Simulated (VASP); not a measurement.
# La7Si16 (a cell with a defect) in VASP: notebook

Runs on La7Si16 (a cell with a defect). Level: PBE. Tasks: single point.

All numbers are computed with VASP 6.6.1; they aren't measurements. Logs are shortened: lines on timing, memory, paths and dates and some standing lists are left out, and cuts for length are marked.

### 1 The cell of the first run

The cell holds a defect, 23 atoms: a = 8.557 Å, b = 8.557 Å, c = 7.507 Å, α = 73.44°, β = 73.44°, γ = 90.00°.

### 2 Single point, PBE

INCAR

```
SYSTEM = La7Si16
PREC     = Accurate       ! precision mode
ENCUT    = 400            ! plane-wave cutoff, eV
EDIFF    = 1E-6           ! SCF threshold, eV
ISMEAR   = 0              ! smearing method
SIGMA    = 0.1            ! smearing width, eV
LREAL    = .False.        ! projectors in reciprocal space
LASPH    = .True.         ! aspherical terms in the spheres
NELM     = 200            ! most SCF steps
ALGO     = Normal         ! electronic algorithm
ISIF     = 2              ! what is computed and relaxed
LWAVE    = .False.        ! write WAVECAR
LCHARG   = .False.        ! write CHGCAR
GGA      = PE             ! functional
NBANDS   = 88             ! bands
GGA_COMPAT= .False.      
LMAXMIX  = 6              ! l up to which the mixer works
```

KPOINTS

```
Automatic mesh
0
Gamma
  2 2 2
  0 0 0
```

POSCAR

```
La7Si16
1.0
    0.0000000000      8.5568800000      0.0000000000
    8.5568800000      0.0000000000      0.0000000000
    2.1392200000      2.1392200000     -6.8708890000
Si La
16 7
Direct
    0.2497996242      0.2042657380      0.1643059581
    0.0825988805      0.3446489501      0.6751335962
    0.2042267738      0.4227113148      0.3398458336
    0.2914342673      0.2933444262      0.8357522586
    0.1994205871      0.7050110593      0.1774160520
    0.0822979582      0.8224593254      0.6747058496
    0.1600808502      0.9206712757      0.3353555850
    0.2895751951      0.7848993085      0.8391422129
    0.6727496608      0.2068304239      0.1545628229
    0.5841011870      0.3316966891      0.6625663724
    0.6292786631      0.4236852693      0.3307158652
    0.7934600444      0.2848147204      0.8193984796
    0.7174406125      0.7062033391      0.1659220517
    0.5860691759      0.8403376710      0.6632559484
    0.6729244937      0.9222778795      0.3232481270
    0.7932519399      0.8026142308      0.8272329825
    0.0023326393     -0.0023093563     -0.0065720753
    0.3696603357      0.1200690127      0.5143677914
   -0.0867488417      0.2442929632      0.3439601484
    0.3737981829      0.6297902033      0.5094986981
    0.5023265287     -0.0037421552     -0.0088222936
    0.5078957468      0.5067166956     -0.0171020082
    0.8721296284      0.6284715427      0.5072065638
```

Potentials or basis: VASP PAW PBE potentials, release 64 (Si, La).

Launch:

```bash
$ cat potpaw_PBE.64/Si/POTCAR potpaw_PBE.64/La/POTCAR > POTCAR
$ mpirun -np 1 vasp_std > vasp.out
```

OUTCAR:

```text
SYSTEM = La7Si16
   PREC = Accurate
   ENCUT = 400
   EDIFF = 1E-6
   ISMEAR = 0
   LREAL = .False.
   LASPH = .True.
   NELM = 200
   ISIF = 2
   GGA = PE

 ion  position               nearest neighbor table
   1  0.250  0.204  0.164-   4 2.28   7 2.41   3 2.55  19 2.88  18 2.99  21 3.04  22 3.12
   2  0.083  0.345  0.675-   3 2.33  12 2.39   4 2.40  17 3.17  20 3.20  23 3.21  18 3.29
   3  0.204  0.423  0.340-   2 2.33   5 2.38   1 2.55  19 2.91  20 3.03  22 3.06  18 3.09
   4  0.291  0.293  0.836-   1 2.28   2 2.40  10 2.44  18 3.10  20 3.13  22 3.21  17 3.25  21 3.25

   5  0.199  0.705  0.177-   8 2.33   3 2.38   7 2.44  23 3.09  20 3.17  17 3.22  21 3.29  22 3.35
[... 17 lines left out ...]
  16  0.793  0.803  0.827-  13 2.33   6 2.39  14 2.40  23 3.09  21 3.14  17 3.16  22 3.23
  17  0.002  0.998  0.993-   6 3.09  15 3.10   7 3.14  16 3.16   2 3.17  13 3.19   8 3.21   5 3.22
                            12 3.23   4 3.25
  18  0.370  0.120  0.514-   1 2.99   9 3.07   3 3.09   4 3.10   8 3.11  11 3.13  14 3.17  10 3.19
                             6 3.25   7 3.26   2 3.29  15 3.30
  19  0.913  0.244  0.344-   1 2.88   9 2.88  11 2.88   3 2.91  10 3.38
  20  0.374  0.630  0.509-   3 3.03   8 3.04  11 3.06   4 3.13   6 3.14   5 3.17   2 3.20  14 3.20
                            13 3.23  10 3.25  15 3.28   7 3.28
  21  0.502  0.996  0.991-   9 3.03  14 3.04   1 3.04  10 3.13  16 3.14  15 3.15   8 3.20  12 3.21
                             7 3.23   4 3.25  13 3.28   5 3.29
  22  0.508  0.507  0.983-  11 2.98   3 3.06   9 3.06  14 3.09  10 3.10   1 3.12   8 3.16   4 3.21
                            16 3.23  12 3.27  13 3.28   5 3.35
  23  0.872  0.628  0.507-   5 3.09  16 3.09  13 3.12  12 3.13   6 3.17  14 3.20   2 3.21   7 3.22
                            15 3.24  10 3.25

  LATTYP: Found a base centered monoclinic cell.
 ALAT       =    12.1012557476
 B/A-ratio  =     1.0000000000
 C/A-ratio  =     0.6203851186
 COS(beta)  =    -0.4029754946

  Lattice vectors:

 A1 = (   0.0000000000,  -8.5568800000,   0.0000000000)
 A2 = (  -8.5568800000,   0.0000000000,   0.0000000000)
 A3 = (   2.1392200000,   2.1392200000,  -6.8708890000)

Analysis of symmetry for initial positions (statically):
=====================================================================
 Subroutine PRICEL returns:
 Original cell was already a primitive cell.

 Routine SETGRP: Setting up the symmetry group for a
 base centered monoclinic supercell.

 Subroutine GETGRP returns: Found  1 space group operations
 (whereof  1 operations were pure point group operations)
 out of a pool of  4 trial point group operations.

The static configuration has the point symmetry C_1 .

Analysis of symmetry for dynamics (positions and initial velocities):
[... 147 lines left out ...]
   NELECT =     141.0000    total number of electrons
   NUPDOWN=      -1.0000    fix difference up-down
   EMIN   =  10.00;   EMAX   =-10.00  energy-range for DOS
   EFERMI =   0.00;   METHOD = LEGACY
   ISMEAR =     0;   SIGMA  =   0.10  broadening in eV -4-tet -1-fermi 0-gaus
   EFERMI_NEDOS =   21; number of points for ismear=-14 and -15
   IALGO  =     38    algorithm
   IMIX   =      4    mixing-type and parameters
     AMIX     =   0.40;   BMIX     =  1.00
     AMIX_MAG =   1.60;   BMIX_MAG =  1.00
  volume/ion in A,a.u.               =      21.87       147.61
  Fermi-wavevector in a.u.,A,eV,Ry     =   1.071355  2.024567 15.616778  1.147801
  Thomas-Fermi vector in A             =   2.207092
   LORBIT       =      0    0 simple, 1 ext, 2 COOP (PROOUT), +10 PAW based schemes
   GGA     = PE    functional components
   LHFCALC =     F    Hartree Fock is set to
   AEXX    =    0.0000 exact exchange contribution
   IVDW    =     0    specifies the selected vdW correction
   LEPSILON=     F    determine dielectric tensor
   LRPA    =     F    only Hartree local field effects (RPA)
 non-spin polarized calculation
 Gauss-broadening in eV      SIGMA  =   0.10
  energy-cutoff  :      400.00
  volume of cell :      503.09
 maximum number of plane-waves:      9170
 NGX is ok and might be reduce to    56
   NGX = 27   NGY = 27   NGZ = 25

 number of electron     140.9999992 magnetization

 Free energy of the ion-electron system (eV)
  ---------------------------------------------------
  ext. energy  EPLUGINS =         0.00000000
  ---------------------------------------------------
  free energy    TOTEN  =      -130.88858975 eV

  energy without entropy =     -130.82466443  energy(sigma->0) =     -130.85662709

 E-fermi :   8.3820     XC(G=0): -10.1087

 val. band max:        8.3701089623   @ k =   0.5000   0.5000   0.0000
 cond. band min:       8.3874439158   @ k =   0.5000   0.0000   0.5000
 fundamental gap:      0.0173349535
 Fermi energy:         8.3820088320

 k-point     1 :       0.0000    0.0000    0.0000
  band No.  band energies     occupation
      1     -24.3234      2.00000
      2     -24.0695      2.00000
      3     -24.0352      2.00000
      4     -23.9822      2.00000
      5     -23.9580      2.00000
      6     -23.9267      2.00000
[... 669 lines left out ...]
     81       9.7345      0.00000
     82       9.8528      0.00000
 [bands above 82 left out]

------------------------ aborting loop because EDIFF is reached ----------------------------------------

  FORCE on cell =-STRESS in cart. coord.  units (eV):
  Direction    XX          YY          ZZ          XY          YZ          ZX
  --------------------------------------------------------------------------------------
  -------------------------------------------------------------------------------------
  Total        8.0404163     14.4696391     10.6948145      0.5500737     -1.5215688     -2.7354956
  in kB       25.6062100     46.0812727     34.0596376      1.7518125     -4.8457204     -8.7116975
  external PRESSURE =      35.2490401 kB  Pullay stress =       0.0000000 kB

 VOLUME and BASIS-vectors are now :
 -----------------------------------------------------------------------------
  energy-cutoff  :      400.00
  volume of cell :      503.09
      direct lattice vectors                 reciprocal lattice vectors
     0.000000000  8.556880000  0.000000000     0.000000000  0.116865026  0.036385394
     8.556880000  0.000000000  0.000000000     0.116865026  0.000000000  0.036385394
     2.139220000  2.139220000 -6.870889000     0.000000000  0.000000000 -0.145541574

 POSITION                                       TOTAL-FORCE (eV/Angst)
 -----------------------------------------------------------------------------------
      2.09936      2.48899     -1.12893         0.127490     -0.180617      0.083869
      4.39338      2.15105     -4.63877         0.081450      0.014946      0.106569
      4.34409      2.47455     -2.33504         0.007716     -0.231561      0.143047
      4.29797      4.28163     -5.74236         0.020322      0.020533      0.095492
      6.41223      2.08595     -1.21901         0.096191     -0.002854      0.092743
      8.48103      2.14756     -4.63583         0.064802      0.003761      0.053563
[... 15 lines left out ...]
      6.43855      6.44864     -6.75338         0.040990     -0.005829      0.069722
      6.46278      8.54774     -3.48496         0.018369     -0.016569      0.118001
 -----------------------------------------------------------------------------------
    total drift:                               -0.000706     -0.000391     -0.000241

  FREE ENERGIE OF THE ION-ELECTRON SYSTEM (eV)
  ---------------------------------------------------
  free  energy   TOTEN  =      -130.8885897504 eV

  energy  without entropy=     -130.8246644263  energy(sigma->0) =     -130.85662709
```

OSZICAR:

```text
N       E                     dE             d eps       ncg     rms          rms(c)
DAV:   1     0.147532847588E+04    0.14753E+04   -0.39771E+04  1408   0.157E+03
DAV:   2     0.323457471267E+03   -0.11519E+04   -0.11091E+04  1896   0.387E+02
DAV:   3    -0.694296397339E+02   -0.39289E+03   -0.38365E+03  2352   0.251E+02
DAV:   4    -0.123741332253E+03   -0.54312E+02   -0.52436E+02  2472   0.121E+02
DAV:   5    -0.130765669461E+03   -0.70243E+01   -0.68244E+01  2784   0.414E+01    0.158E+01
DAV:   6    -0.130749645114E+03    0.16024E-01   -0.15673E+01  2616   0.182E+01    0.915E+00
DAV:   7    -0.130784553433E+03   -0.34908E-01   -0.43120E+00  2616   0.114E+01    0.275E+00
DAV:   8    -0.130851738028E+03   -0.67185E-01   -0.11120E+00  2816   0.490E+00    0.828E-01
DAV:   9    -0.130877347742E+03   -0.25610E-01   -0.27424E-01  2800   0.296E+00    0.554E-01
DAV:  10    -0.130885020181E+03   -0.76724E-02   -0.67164E-02  2672   0.123E+00    0.274E-01
DAV:  11    -0.130887602052E+03   -0.25819E-02   -0.17153E-02  2336   0.717E-01    0.709E-02
DAV:  12    -0.130888273480E+03   -0.67143E-03   -0.46641E-03  2568   0.284E-01    0.402E-02
DAV:  13    -0.130888509322E+03   -0.23584E-03   -0.14050E-03  2160   0.187E-01    0.132E-02
DAV:  14    -0.130888562536E+03   -0.53214E-04   -0.42431E-04  2696   0.787E-02    0.818E-03
DAV:  15    -0.130888582526E+03   -0.19990E-04   -0.12900E-04  1840   0.501E-02    0.365E-03
DAV:  16    -0.130888587785E+03   -0.52583E-05   -0.39852E-05  1600   0.240E-02    0.130E-03
DAV:  17    -0.130888589173E+03   -0.13882E-05   -0.12094E-05  1304   0.167E-02    0.865E-04
DAV:  18    -0.130888589750E+03   -0.57776E-06   -0.40240E-06  1272   0.967E-03
   1 F= -.13088859E+03 E0= -.13085663E+03  d E =-.639253E-01
```

Wall time 19 min (1 thread of Intel Xeon 8259CL, shared host); peak memory 0.48 GiB.

What came out:

| Quantity | Value |
| --- | --- |
| Free energy | -130.8886 eV |
| Pressure | 3.5 GPa |
| Largest force | 2.184 eV/Å |
| Band gap on the k mesh | zero (an odd number of electrons rules out a gap without spin polarisation) |

Forces on the atoms (eV/Å):
```
Si   0.127 -0.181  0.084
Si   0.081  0.015  0.107
Si   0.008 -0.232  0.143
Si   0.020  0.021  0.095
Si   0.096 -0.003  0.093
Si   0.065  0.004  0.054
Si   0.016  0.084  0.049
Si   0.036  0.010  0.050
Si   0.139  0.227  0.114
Si   0.033 -0.030  0.086
Si  -0.022  0.238  0.167
Si   0.061 -0.043  0.157
Si   0.104 -0.024  0.072
Si   0.047  0.001  0.048
Si   0.029 -0.073  0.041
Si   0.010  0.007  0.049
La   0.076 -0.017  0.010
La   0.048  0.034  0.136
La  -1.125 -0.034 -1.872
La   0.004  0.010  0.109
La   0.087  0.006  0.020
La   0.041 -0.006  0.070
La   0.018 -0.017  0.118
```

Stress tensor (GPa, compression positive):
```
 2.56  0.18 -0.87
 0.18  4.61 -0.48
-0.87 -0.48  3.41
```

Caveat: the k points lie up to 0.46 Å⁻¹ apart, too coarse for converged energies and pressures of a metal; spin-orbit coupling is left out, which moves the levels of the heavy elements; an odd number of electrons without spin polarisation forces a metal; a magnetic or distorted state may lie lower.

### 3 Single point, PBE

INCAR is that of step 2.

KPOINTS

```
regular mesh
0
Gamma
  2 2 2
  0 0 0
```

POSCAR

```
La7Si16
1.0
    0.0000000000      8.5568800000      0.0000000000
    8.5568800000      0.0000000000      0.0000000000
    2.1392200000      2.1392200000     -6.8708890000
Si La
16 7
Direct
    0.2338587499      0.2072482329      0.1672968374
    0.0829017661      0.3453258038      0.6740707061
    0.1874244842      0.4195921669      0.3372631984
    0.2919464249      0.2936258922      0.8345904002
    0.2001607785      0.7067352542      0.1758455129
    0.0822140574      0.8220900403      0.6747305916
    0.1634018503      0.9189171783      0.3360598607
    0.2904446565      0.7858155159      0.8377006236
    0.6879592337      0.2093087209      0.1576263275
    0.5831605753      0.3327786604      0.6631949665
    0.6492341575      0.4203970113      0.3271179319
    0.7930271885      0.2878546256      0.8202861376
    0.7146213038      0.7082403565      0.1651201176
    0.5852841426      0.8395722709      0.6644930518
    0.6707758013      0.9208964060      0.3247477874
    0.7938672627      0.8021937789      0.8257982337
    0.0016502666     -0.0001521426     -0.0025673534
    0.3717936680      0.1217671397      0.5095909714
   -0.1091695699      0.1778273262      0.4299819135
    0.3743004721      0.6274326885      0.5070519987
    0.5011543809     -0.0031266187     -0.0046296775
    0.5063391198      0.5057068800     -0.0129729937
    0.8726836210      0.6269926682      0.5029534024
```

Potentials or basis: VASP PAW PBE potentials, release 64 (Si, La).

Launch:

```bash
$ cat potpaw_PBE.64/Si/POTCAR potpaw_PBE.64/La/POTCAR > POTCAR
$ mpirun -np 1 vasp_std > vasp.out
```

It took 18 min on 1 thread of Intel Xeon 8259CL, shared host; peak memory 0.49 GiB.

It converged, with:

- Free energy: -132.7777 eV
- Pressure: 2.4 GPa
- Largest force: 1.960 eV/Å
- Band gap on the k mesh: zero (an odd number of electrons rules out a gap without spin polarisation)

Forces on the atoms (eV/Å):
```
Si   0.143 -0.379  0.016
Si   0.057 -0.001  0.096
Si  -0.051 -0.441  0.124
Si   0.044  0.006  0.091
Si   0.075  0.019  0.110
Si   0.024 -0.002  0.076
Si   0.015  0.084  0.058
Si   0.067  0.009  0.097
Si   0.132  0.402  0.013
Si   0.077 -0.016  0.067
Si  -0.063  0.476  0.145
Si   0.125 -0.004  0.054
Si   0.084 -0.070  0.091
Si   0.025 -0.010  0.055
Si   0.020 -0.054  0.038
Si   0.036  0.009  0.097
La   0.121  0.004 -0.008
La   0.055  0.027  0.177
La  -1.069 -0.025 -1.643
La  -0.030 -0.006  0.121
La   0.087 -0.002 -0.017
La   0.047 -0.017 -0.015
La  -0.021 -0.010  0.156
```

Stress tensor (GPa, compression positive):
```
 1.61  0.08 -0.42
 0.08  2.75 -0.41
-0.42 -0.41  2.91
```

Levels at points of the mesh, in eV from the Fermi level:
| k point | band 66 | band 67 | band 68 | band 69 | band 70 | band 71 | band 72 | band 73 | band 74 | band 75 |
| --- | --- | --- | --- | --- | --- | --- | --- | --- | --- | --- |
| (0.00, 0.00, 0.00) | -1.02 | -0.83 | -0.81 | -0.69 | -0.60 | -0.47 | -0.38 | -0.16 | 0.30 | 0.62 |
| (0.50, 0.00, 0.00) | -1.30 | -0.75 | -0.59 | -0.35 | 0.01 | 0.07 | 0.13 | 0.18 | 0.40 | 0.64 |
| (0.00, 0.50, 0.00) | -1.30 | -0.76 | -0.47 | -0.35 | -0.20 | 0.05 | 0.14 | 0.27 | 0.37 | 0.61 |
| (0.50, 0.50, 0.00) | -0.92 | -0.67 | -0.52 | -0.12 | 0.03 | 0.17 | 0.27 | 0.40 | 0.43 | 0.47 |
| (0.00, 0.00, 0.50) | -1.17 | -0.86 | -0.82 | -0.76 | -0.65 | -0.57 | -0.25 | 0.35 | 0.41 | 0.73 |
| (0.50, 0.00, 0.50) | -1.13 | -0.88 | -0.85 | -0.74 | -0.54 | -0.05 | 0.08 | 0.22 | 0.57 | 0.85 |
| (0.00, 0.50, 0.50) | -1.40 | -0.91 | -0.73 | -0.66 | -0.57 | -0.02 | 0.04 | 0.20 | 0.42 | 0.84 |
| (0.50, 0.50, 0.50) | -1.27 | -1.11 | -0.56 | 0.20 | 0.49 | 0.53 | 0.64 | 0.67 | 0.80 | 0.86 |

Caveat: the k points lie up to 0.46 Å⁻¹ apart, too coarse for converged energies and pressures of a metal; spin-orbit coupling is left out, which moves the levels of the heavy elements; an odd number of electrons without spin polarisation forces a metal; a magnetic or distorted state may lie lower.

The gap in the log of VASP goes by the Fermi energy; the results here count the filled bands.